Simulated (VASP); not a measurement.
# Ti11Sn13O48 (P1) in VASP: single point with PBEsol

Aim: the single point of Ti11Sn13O48 with PBEsol.

Program: VASP 6.6.1. These are calculated values, not measurements. Logs are shortened: lines on timing, memory, paths and dates and some standing lists are left out, and cuts for length are marked.

**1. The cell of the first run**

The typed cell holds 72 atoms: a = 9.383 Å, b = 9.393 Å, c = 9.287 Å, α = 90.00°, β = 90.00°, γ = 90.00°.

**2. Single point, PBEsol**

INCAR

```
SYSTEM = Ti11Sn13O48
PREC = Accurate ; ENCUT = 520
EDIFF = 1E-6 ; ISMEAR = -1
SIGMA = 0.05 ; LREAL = Auto
LASPH = .True. ; NELM = 60
ALGO = Normal ; ISIF = 2
LWAVE = .False. ; LCHARG = .False.
GGA = PS ; ISYM = 0
NBANDS = 343
```

KPOINTS

```
Automatic mesh
0
Gamma
  1 1 1
  0.25 0.25 0.25
```

POSCAR

```
Ti11Sn13O48
1.0
    9.3828989580      0.0000000000      0.0000000000
    0.0000000000      9.3928881662      0.0000000000
    0.0000000000      0.0000000000      9.2874904157
Ti Sn O
11 13 48
Direct
    0.9924710000      0.0052520000      0.0034890000
    0.0068110000      0.9951710000      0.3300170000
    0.0060870000      0.4995500000      0.0051230000
    0.5089390000      0.9927280000      0.3432510000
    0.5095110000      0.0010570000      0.6659350000
    0.2589100000      0.2347180000      0.1665230000
    0.2574970000      0.7593910000      0.5010730000
    0.7560360000      0.2550090000      0.8371590000
    0.7555210000      0.7549600000      0.1504640000
    0.7568000000      0.7514890000      0.4815560000
    0.7502260000      0.7453390000      0.8193150000
    0.9958970000      0.9966770000      0.6666270000
    0.0002910000      0.5029770000      0.3295580000
    0.9977670000      0.5053960000      0.6700760000
    0.5054930000      0.9967230000      0.0005220000
    0.5024220000      0.5004050000      0.9995390000
    0.4997210000      0.5033660000      0.3338580000
    0.5008360000      0.5016960000      0.6666200000
    0.2501400000      0.2462390000      0.4961500000
    0.2486160000      0.2462000000      0.8376090000
    0.2473570000      0.7525490000      0.1702780000
    0.2465080000      0.7542890000      0.8311530000
    0.7518060000      0.2476950000      0.1647820000
    0.7496930000      0.2437550000      0.5021950000
    0.1506170000      0.1467150000      0.0106810000
    0.1490670000      0.1487710000      0.3234020000
    0.1478260000      0.1512910000      0.6665580000
    0.1476960000      0.6505320000      0.0009260000
    0.1549410000      0.6552600000      0.3423090000
    0.1500590000      0.6616710000      0.6569290000
    0.6535270000      0.1541520000      0.9924300000
    0.6473300000      0.1463550000      0.3320680000
    0.6548710000      0.1455000000      0.6760930000
    0.6558690000      0.6628750000      0.9989750000
    0.6574490000      0.6593240000      0.3354940000
    0.6587610000      0.6554990000      0.6674520000
    0.3501270000      0.3389610000      0.0100820000
    0.3415700000      0.3471830000      0.3228860000
    0.3444630000      0.3478870000      0.6671690000
    0.3483440000      0.8482510000      0.0013280000
    0.3518290000      0.8500500000      0.3417120000
    0.3486590000      0.8506540000      0.6573900000
    0.8474760000      0.3501780000      0.9907290000
    0.8463300000      0.3482280000      0.3334590000
    0.8460710000      0.3438040000      0.6755320000
    0.8436220000      0.8544130000      0.0030970000
    0.8504880000      0.8457170000      0.3330490000
    0.8444790000      0.8425580000      0.6651060000
    0.0936880000      0.4015530000      0.1545130000
    0.0927530000      0.3998180000      0.5006760000
    0.0967890000      0.4076340000      0.8430120000
    0.0901590000      0.9048290000      0.1672780000
    0.1015670000      0.9055670000      0.4889130000
    0.0931780000      0.9070960000      0.8430960000
    0.6025330000      0.4051750000      0.1672040000
    0.5951370000      0.3976890000      0.5001110000
    0.6019870000      0.3981150000      0.8328800000
    0.6014490000      0.9009840000      0.1769850000
    0.6009760000      0.9046330000      0.5008180000
    0.5983300000      0.8971580000      0.8231680000
    0.4007980000      0.0941120000      0.1752740000
    0.4114240000      0.0932090000      0.5005740000
    0.4031170000      0.0898060000      0.8246160000
    0.4032870000      0.6015900000      0.1658930000
    0.3991830000      0.6040080000      0.5007150000
    0.3987820000      0.5975540000      0.8336510000
    0.9052350000      0.0922630000      0.1672500000
    0.9041020000      0.0923150000      0.4905430000
    0.9022810000      0.1003620000      0.8442370000
    0.8986940000      0.6033300000      0.1580110000
    0.8945490000      0.6014640000      0.4991100000
    0.8992790000      0.6049720000      0.8411130000
```

Potentials or basis: VASP PAW PBE potentials, release 64 (Ti_sv, Sn_d, O).

Run with:

```bash
$ cat potpaw_PBE.64/Ti_sv/POTCAR potpaw_PBE.64/Sn_d/POTCAR potpaw_PBE.64/O/POTCAR > POTCAR
$ mpirun -np 1 vasp_std > vasp.out
```

OUTCAR:

```text
SYSTEM = Ti11Sn13O48
   PREC = Accurate
   ENCUT = 520
   EDIFF = 1E-6
   ISMEAR = -1
   LREAL = Auto
   LASPH = .True.
   NELM = 60
   ISIF = 2
   GGA = PS
   ISYM = 0

 ion  position               nearest neighbor table
   1  0.992  0.005  0.003-  67 1.91  69 1.92  46 1.99  54 1.99  25 1.99  52 2.01  12 3.13
   2  0.007  0.995  0.330-  52 1.90  53 1.92  26 1.97  68 2.00  67 2.01  47 2.03  12 3.13
   3  0.006  0.500  0.005-  49 1.86  51 1.93  28 1.94  70 2.00  43 2.05  72 2.07  13 3.01  14 3.11

   4  0.509  0.993  0.343-  59 1.89  32 1.94  62 1.97  58 1.97  41 1.99  61 2.09  15 3.18
   5  0.510  0.001  0.666-  33 1.93  60 1.94  63 1.97  59 1.98  62 1.99  42 2.07  15 3.11
   6  0.259  0.235  0.167-  61 1.88  37 1.95  25 1.95  38 1.96  26 1.96  49 2.21  20 3.06  19 3.06

   7  0.257  0.759  0.501-  42 1.89  41 1.92  65 1.97  30 1.99  53 2.01  29 2.01  22 3.07  21 3.07

   8  0.756  0.255  0.837-  43 1.89  45 1.91  57 1.97  31 1.98  69 2.00  33 2.05  23 3.04  24 3.11

   9  0.756  0.755  0.150-  46 1.85  34 1.90  70 1.96  58 2.01  47 2.10  35 2.15
  10  0.757  0.751  0.482-  47 1.86  35 1.86  71 1.92  59 2.06  48 2.08  36 2.15
  11  0.750  0.745  0.819-  36 1.85  48 1.91  72 1.93  60 2.02  34 2.04  46 2.18
  12  0.996  0.997  0.667-  48 2.03  27 2.04  68 2.06  54 2.06  53 2.11  69 2.11   2 3.13   1 3.13
                            22 3.61  24 3.61  20 3.69  19 3.70
  13  0.000  0.503  0.330-  29 2.04  44 2.05  50 2.05  49 2.08  71 2.08  70 2.08   3 3.01  14 3.16
                            21 3.61  23 3.68  19 3.70  24 3.75
  14  0.998  0.505  0.670-  30 2.05  72 2.06  50 2.06  71 2.07  51 2.07  45 2.08   3 3.11  13 3.16
                            22 3.63  20 3.73  24 3.73
  15  0.505  0.997  0.001-  40 2.03  31 2.03  58 2.07  60 2.08  63 2.09  61 2.11   5 3.11   4 3.18
                            23 3.64  22 3.68  20 3.69  21 3.69
  16  0.502  0.500  1.000-  55 2.03  66 2.04  64 2.04  57 2.05  37 2.09  34 2.10  18 3.09  17 3.11
                            23 3.67  20 3.69  21 3.72  22 3.73
  17  0.500  0.503  0.334-  64 2.03  56 2.04  55 2.04  65 2.05  35 2.08  38 2.09  18 3.09  16 3.11
                            21 3.66  19 3.69  23 3.72  24 3.73
  18  0.501  0.502  0.667-  56 2.03  66 2.03  65 2.05  57 2.06  39 2.06  36 2.07  17 3.09  16 3.09
                            24 3.70  22 3.70  19 3.71  20 3.73
  19  0.250  0.246  0.496-  39 2.05  27 2.05  38 2.06  50 2.06  26 2.08  62 2.09   6 3.06  20 3.17
[... 57 lines left out ...]
  71  0.895  0.601  0.499-  10 1.92  14 2.07  13 2.08
  72  0.899  0.605  0.841-  11 1.93  14 2.06   3 2.07

IMPORTANT INFORMATION: All symmetrisations will be switched off!
NOSYMM: (Re-)initialisation of all symmetry stuff for point group C_1.

----------------------------------------------------------------------------------------

                                     Primitive cell

  volume of cell :     818.5299

  direct lattice vectors                    reciprocal lattice vectors
     9.382898958  0.000000000  0.000000000     0.106576870  0.000000000  0.000000000
     0.000000000  9.392888166  0.000000000     0.000000000  0.106463527  0.000000000
     0.000000000  0.000000000  9.287490416     0.000000000  0.000000000  0.107671713

  length of vectors
     9.382898958  9.392888166  9.287490416     0.106576870  0.106463527  0.107671713

  position of ions in fractional coordinates (direct lattice)
     0.992471000  0.005252000  0.003489000
     0.006811000  0.995171000  0.330017000
     0.006087000  0.499550000  0.005123000
     0.508939000  0.992728000  0.343251000
     0.509511000  0.001057000  0.665935000
     0.258910000  0.234718000  0.166523000
[... 64 lines left out ...]
     0.894549000  0.601464000  0.499110000
     0.899279000  0.604972000  0.841113000

  ion indices of the primitive-cell ions
   primitive index   ion index
                 1           1
                 2           2
                 3           3
                 4           4
                 5           5
                 6           6
[... 64 lines left out ...]
                71          71
                72          72

----------------------------------------------------------------------------------------

 KPOINTS: Automatic mesh

Automatic generation of k-mesh.
 Grid dimensions read from file:
 generate k-points for:    1    1    1

 Generating k-lattice:

  Cartesian coordinates                     Fractional coordinates (reciprocal lattice)
     0.106576870  0.000000000  0.000000000     1.000000000  0.000000000  0.000000000
     0.000000000  0.106463527  0.000000000     0.000000000  1.000000000  0.000000000
     0.000000000  0.000000000  0.107671713     0.000000000  0.000000000  1.000000000

  Length of vectors
     0.106576870  0.106463527  0.107671713

  Shift w.r.t. Gamma in fractional coordinates (k-lattice)
     0.250000000  0.250000000  0.250000000

 Subroutine IBZKPT returns following result:
 ===========================================

 Found      4 irreducible k-points:

 Following reciprocal coordinates:
            Coordinates               Weight
  0.250000  0.250000  0.250000      2.000000
 -0.250000 -0.250000  0.250000      2.000000
  0.250000 -0.250000 -0.250000      2.000000
 -0.250000  0.250000 -0.250000      2.000000
   k-points           NKPTS =      4   k-points in BZ     NKDIM =      4   number of bands    NBANDS=    343
   number of dos      NEDOS =    301   number of ions     NIONS =     72
   total plane-waves  NPLWV = 343000
   dimension x,y,z NGX =    70 NGY =   70 NGZ =   70
   dimension x,y,z NGXF=   140 NGYF=  140 NGZF=  140
   ions per type =              11  13  48
   NGX,Y,Z   is equivalent  to a cutoff of  12.40, 12.39, 12.53 a.u.
   NGXF,Y,Z  is equivalent  to a cutoff of  24.81, 24.78, 25.06 a.u.
 SYSTEM =  Ti11Sn13O48
   PREC   = accura    normal or accurate (medium, high low for compatibility)
   ISTART =      0    job   : 0-new  1-cont  2-samecut
   ICHARG =      2    charge: 1-file 2-atom 10-const
   ISPIN  =      1    spin polarized calculation?
   LNONCOLLINEAR =      F non collinear calculations
   LSORBIT =      F    spin-orbit coupling
   LASPH  =      T    aspherical Exc in radial PAW
   ENCUT  =  520.0 eV  38.22 Ry    6.18 a.u.  17.45 17.46 17.27*2*pi/ulx,y,z
   NELM   =     60;   NELMIN=  2; NELMDL= -5     # of ELM steps
   EDIFF  = 0.1E-05   stopping-criterion for ELM
   LREAL  =      T    real-space projection
   EDIFFG = 0.1E-04   stopping-criterion for IOM
   NSW    =      0    number of steps for IOM
   IBRION =     -1    ionic relax: 0-MD 1-quasi-New 2-CG
   NFREE  =      0    steps in history (QN), initial steepest desc. (CG)
   ISIF   =      2    stress and relaxation
   ISYM   =      0    0-nonsym 1-usesym 2-fastsym
   POTIM  = 0.5000    time-step for ionic-motion
   TEBEG  =    0.0;   TEEND  =   0.0 temperature during run
   PSTRESS=    0.0 pullay stress
   NELECT =     602.0000    total number of electrons
   NUPDOWN=      -1.0000    fix difference up-down
   EMIN   =  10.00;   EMAX   =-10.00  energy-range for DOS
   EFERMI =   0.00;   METHOD = LEGACY
   ISMEAR =    -1;   SIGMA  =   0.05  broadening in eV -4-tet -1-fermi 0-gaus
   EFERMI_NEDOS =   21; number of points for ismear=-14 and -15
   IALGO  =     38    algorithm
   IMIX   =      4    mixing-type and parameters
     AMIX     =   0.40;   BMIX     =  1.00
     AMIX_MAG =   1.60;   BMIX_MAG =  1.00
  volume/ion in A,a.u.               =      11.37        76.72
  Fermi-wavevector in a.u.,A,eV,Ry     =   1.477731  2.792507 29.710903  2.183690
  Thomas-Fermi vector in A             =   2.592099
   LORBIT       =      0    0 simple, 1 ext, 2 COOP (PROOUT), +10 PAW based schemes
   GGA     = PS    functional components
   LHFCALC =     F    Hartree Fock is set to
   AEXX    =    0.0000 exact exchange contribution
   IVDW    =     0    specifies the selected vdW correction
   LEPSILON=     F    determine dielectric tensor
   LRPA    =     F    only Hartree local field effects (RPA)
 non-spin polarized calculation
  energy-cutoff  :      520.00
  volume of cell :      818.53
 maximum number of plane-waves:     22037
 NGX is ok and might be reduce to    70

 number of electron     601.9999976 magnetization

 Free energy of the ion-electron system (eV)
  ---------------------------------------------------
  ext. energy  EPLUGINS =         0.00000000
  ---------------------------------------------------
  free energy    TOTEN  =      -564.19308637 eV

  energy without entropy =     -564.19308637  energy(sigma->0) =     -564.19308637

 E-fermi :   6.3713     XC(G=0): -11.5388

 val. band max:        5.2118500199   @ k =   0.2500  -0.2500  -0.2500
 cond. band min:       7.5315923667   @ k =  -0.2500  -0.2500   0.2500
 fundamental gap:      2.3197423468
 Fermi energy:         6.3712958333

 k-point     1 :       0.2500    0.2500    0.2500
  band No.  band energies     occupation
      1     -51.2830      2.00000
      2     -51.2627      2.00000
      3     -51.2616      2.00000
      4     -51.2458      2.00000
      5     -51.2170      2.00000
      6     -51.1996      2.00000
[... 1253 lines left out ...]
    312       8.1203      0.00000
    313       8.1380      0.00000
 [bands above 313 left out]

------------------------ aborting loop because EDIFF is reached ----------------------------------------

  FORCE on cell =-STRESS in cart. coord.  units (eV):
  Direction    XX          YY          ZZ          XY          YZ          ZX
  --------------------------------------------------------------------------------------
  -------------------------------------------------------------------------------------
  Total        2.7689506      2.8284291      4.4449294      0.7236306     -0.0620174      0.2781240
  in kB        5.4198994      5.5363215      8.7004333      1.4164229     -0.1213919      0.5443955
  external PRESSURE =       6.5522181 kB  Pullay stress =       0.0000000 kB

 VOLUME and BASIS-vectors are now :
 -----------------------------------------------------------------------------
  energy-cutoff  :      520.00
  volume of cell :      818.53
      direct lattice vectors                 reciprocal lattice vectors
     9.382898958  0.000000000  0.000000000     0.106576870  0.000000000  0.000000000
     0.000000000  9.392888166  0.000000000     0.000000000  0.106463527  0.000000000
     0.000000000  0.000000000  9.287490416     0.000000000  0.000000000  0.107671713

 POSITION                                       TOTAL-FORCE (eV/Angst)
 -----------------------------------------------------------------------------------
      9.31226      0.04933      0.03240         0.030176      0.006759      0.023479
      0.06391      9.34753      3.06503        -0.032144      0.010956     -0.011422
      0.05711      4.69222      0.04758        -0.035454      0.042592     -0.045865
      4.77532      9.32458      3.18794        -0.028229      0.021890      0.005159
      4.78069      0.00993      6.18486        -0.022260     -0.015019     -0.009510
      2.42933      2.20468      1.54658        -0.057478      0.051338      0.000058
[... 64 lines left out ...]
      8.39346      5.64948      4.63548        -0.000903     -0.008349     -0.014372
      8.43784      5.68243      7.81183         0.010995     -0.007820      0.021008
 -----------------------------------------------------------------------------------
    total drift:                               -0.039056      0.039012     -0.008537

  FREE ENERGIE OF THE ION-ELECTRON SYSTEM (eV)
  ---------------------------------------------------
  free  energy   TOTEN  =      -564.1930863688 eV

  energy  without entropy=     -564.1930863685  energy(sigma->0) =     -564.19308637
```

It took 48 min on 1 thread of Intel Xeon Platinum 8175M at 2.50GHz (Skylake/Cascade Lake), shared host; peak memory 1.1 GiB.

Results:

| Item | Value |
| --- | --- |
| Free energy | -564.1931 eV |
| Pressure | 0.7 GPa |
| Largest force | 0.096 eV/Å |
| Band gap on the k mesh | 2.32 eV |

Forces in eV/Å, atoms in the order of the input:
```
Ti   0.030  0.007  0.023
Ti  -0.032  0.011 -0.011
Ti  -0.035  0.043 -0.046
Ti  -0.028  0.022  0.005
Ti  -0.022 -0.015 -0.010
Ti  -0.057  0.051  0.000
Ti  -0.029 -0.003 -0.001
Ti  -0.014 -0.024 -0.017
Ti  -0.001 -0.007  0.084
Ti  -0.024  0.033  0.045
Ti   0.017  0.030  0.079
Sn   0.002  0.002  0.007
Sn  -0.008 -0.007 -0.003
Sn  -0.008 -0.017  0.009
Sn  -0.003 -0.009 -0.001
Sn   0.003  0.002  0.025
Sn  -0.014 -0.012 -0.014
Sn  -0.012 -0.006  0.003
Sn   0.005 -0.010 -0.007
Sn  -0.021 -0.004  0.000
Sn   0.010 -0.003 -0.006
Sn   0.006  0.007  0.008
Sn  -0.005  0.004  0.014
Sn   0.006  0.003 -0.002
O   -0.024 -0.032  0.012
O   -0.006 -0.008 -0.006
O   -0.015 -0.011  0.007
O   -0.025 -0.028  0.015
O   -0.007  0.001  0.017
O   -0.011 -0.005 -0.025
O   -0.019 -0.011 -0.014
O   -0.024 -0.013 -0.014
O   -0.012 -0.011  0.027
O   -0.025 -0.023 -0.053
O   -0.004 -0.012 -0.026
O   -0.021 -0.020 -0.044
O    0.016  0.011  0.010
O    0.011  0.020 -0.014
O    0.022  0.025 -0.006
O    0.024  0.019  0.008
O    0.013  0.017 -0.017
O    0.039  0.022 -0.004
O    0.024  0.034  0.012
O    0.017  0.026 -0.011
O    0.021  0.030  0.012
O    0.019  0.014 -0.053
O    0.029  0.021 -0.027
O    0.001 -0.007 -0.016
O    0.053 -0.048  0.065
O    0.001 -0.002 -0.010
O    0.009 -0.018 -0.018
O    0.020 -0.012 -0.032
O    0.030 -0.021  0.006
O   -0.013 -0.002  0.018
O    0.010 -0.003  0.001
O    0.012 -0.003 -0.010
O    0.008 -0.016  0.001
O    0.012 -0.009 -0.032
O    0.034 -0.028  0.016
O    0.010 -0.016  0.014
O    0.040 -0.048  0.003
O   -0.010  0.006 -0.010
O    0.012  0.003  0.000
O    0.001  0.016  0.004
O   -0.003  0.011 -0.009
O   -0.009  0.010  0.008
O   -0.010  0.004  0.016
O    0.000  0.015 -0.014
O   -0.021  0.016 -0.001
O   -0.002  0.006  0.000
O   -0.001 -0.008 -0.014
O    0.011 -0.008  0.021
```

Stress tensor (GPa, compression positive):
```
 0.54  0.14  0.05
 0.14  0.55 -0.01
 0.05 -0.01  0.87
```

Levels at points of the mesh, in eV from the valence-band top:
| k point | band 299 | band 300 | band 301 | band 302 | band 303 | band 304 |
| --- | --- | --- | --- | --- | --- | --- |
| (0.25, 0.25, 0.25) | -0.38 | -0.31 | 0.00 | 2.35 | 2.45 | 2.56 |

Caveat: the PAW data sets were made with another functional, which shifts forces and pressure a little; spin-orbit coupling is left out, which moves the levels of the heavy elements; a shifted mesh leaves out Γ, where band edges can lie. A k mesh can miss the band edges.
